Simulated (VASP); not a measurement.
**C: single point with r2SCAN+rVV10**

C:

```xyz
2
Lattice="0.0000 1.7800 1.7800 1.7800 0.0000 1.7800 1.7800 1.7800 0.0000" Properties=species:S:1:pos:R:3 pbc="T T T"
C     0.0000    0.0000    0.0000
C     0.8900    0.8900    0.8900
```

| Item | Value |
| --- | --- |
| Program | VASP 6.6.1 |
| Task | single point |
| Functional | r2SCAN |
| Dispersion | rVV10 |
| Potentials or basis | VASP PAW PBE potentials, release 64 (C) |
| Cutoff | 660 eV |
| k mesh | 8 × 8 × 8 |
| Occupations | gaussian, width 0.1 eV |
| Spin | no spin polarisation |

The pressure is -0.7 GPa and the band gap on the k mesh is 4.31 eV (least direct gap 5.84 eV).

Levels at points of the mesh, in eV from the valence-band top:
```
           k point  band 1  band 2  band 3  band 4  band 5  band 6  band 7  band 8
(0.00, 0.00, 0.00)  -22.79    0.00    0.00    0.00    5.84    5.84    5.84   13.94
(0.50, 0.00, 0.00)  -16.80  -14.13   -2.99   -2.99    8.89    8.89    9.19   16.71
(0.50, 0.50, 0.00)  -13.64  -13.64   -6.70   -6.70    4.98    4.98   17.96   17.96
```

Run time: 39 s on 1 thread of Intel Xeon 8481C, with other jobs on the host, peak memory 0.2 GiB.

Caveat: the PAW data sets were made with another functional, which shifts forces and pressure a little. A k mesh can miss the band edges.
